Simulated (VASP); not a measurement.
**H20CO12: single point with PBE**

H20CO12:

```
O H C
1.0
     7.15309    0.00000    0.00000
     0.00000    7.15309    0.00000
     0.00000    0.00000    7.15309
O H C
12 20 1
Direct
  0.30935 0.09343 0.52422
  0.91038 0.63553 0.03492
  0.76055 0.46578 0.39780
  0.99473 0.96427 0.34873
  0.41918 0.40784 0.21240
  0.43267 0.57375 0.79968
  0.29548 0.12291 0.94036
  0.32748 0.76448 0.10289
  0.75007 0.76312 0.59766
  0.05824 0.45548 0.69912
  0.81231 0.05831 0.00756
  0.68039 0.15234 0.73312
  0.37047 0.97811 0.48901
  0.35358 0.19498 0.44846
  0.89859 0.54448 0.93235
  0.82750 0.58358 0.12588
  0.66342 0.37563 0.42085
  0.72686 0.58730 0.47297
  0.11193 0.03745 0.38790
  0.95086 0.01819 0.22539
  0.35631 0.29850 0.14215
  0.38046 0.53901 0.17394
  0.31698 0.54182 0.72395
  0.52458 0.64339 0.71657
  0.30151 0.00070 0.00227
  0.40240 0.10113 0.86084
  0.37514 0.70876 0.98823
  0.20168 0.71986 0.09368
  0.82918 0.86048 0.53129
  0.82222 0.73153 0.69975
  0.96961 0.42433 0.59710
  0.10109 0.33689 0.76529
  0.74966 0.12033 0.87400
```

```json
{"Program": "VASP 6.6.1", "Task": "single point", "Functional": "PBE", "Potentials or basis": "VASP PAW PBE potentials, release 64 (O, H, C)", "Cutoff": "520 eV", "k mesh": "1 × 1 × 1", "Occupations": "fermi-dirac, width 0.02 eV", "Spin": "no spin polarisation"}
```

| Item | Value |
| --- | --- |
| Pressure | 0.8 GPa |
| Largest force | 3.543 eV/Å |
| Band gap on the k mesh | 3.76 eV |

Forces on the atoms (eV/Å):
```
O   -0.799 -0.409  0.555
O    0.437 -0.043 -1.352
O    0.645  1.357  0.922
O    0.402  1.186 -0.776
O   -0.722 -1.377 -0.121
O    0.159  0.587 -1.520
O    0.092 -0.071  0.367
O    0.422  0.617  0.560
O   -1.166  1.991 -2.260
O    0.409 -1.231  0.979
O    1.444 -0.537  2.974
O   -1.385  1.510 -2.890
H    0.401  0.005 -0.293
H    0.599  0.633 -0.670
H    0.553  0.313  0.061
H   -0.666 -0.344  1.394
H   -0.528 -0.106 -0.233
H    0.555 -1.559 -0.972
H   -1.319 -0.764 -0.145
H    0.528 -0.663  1.596
H    0.656  2.196  0.211
H    0.059 -1.517  0.230
H    1.040  0.445  0.486
H   -1.290 -0.792  0.692
H   -0.670 -0.485  0.735
H    0.141  0.741 -0.880
H    0.834 -0.392 -1.148
H   -1.722 -0.033  0.389
H   -0.453 -0.561 -0.236
H    1.775 -0.925  2.588
H    0.221 -0.174 -0.078
H   -0.590  1.147 -1.074
C   -0.062 -0.742 -0.095
```

Stress tensor (GPa, compression positive):
```
 0.63 -0.95  0.55
-0.95 -1.49 -0.70
 0.55 -0.70  3.22
```

Levels at points of the mesh, in eV from the valence-band top:
```
           k point  band 45  band 46  band 47  band 48  band 49  band 50  band 51  band 52
(0.00, 0.00, 0.00)    -0.79    -0.60    -0.37     0.00     3.76     5.18     5.71     6.61
```

Wall time 31 s on 1 thread of Intel(R) Xeon(R) 6975P-C (Granite Rapids), with other jobs on the host, peak memory 0.37 GiB.

Caveat: the k points lie up to 0.88 Å⁻¹ apart; the atoms stand as in a frame of molecular dynamics.
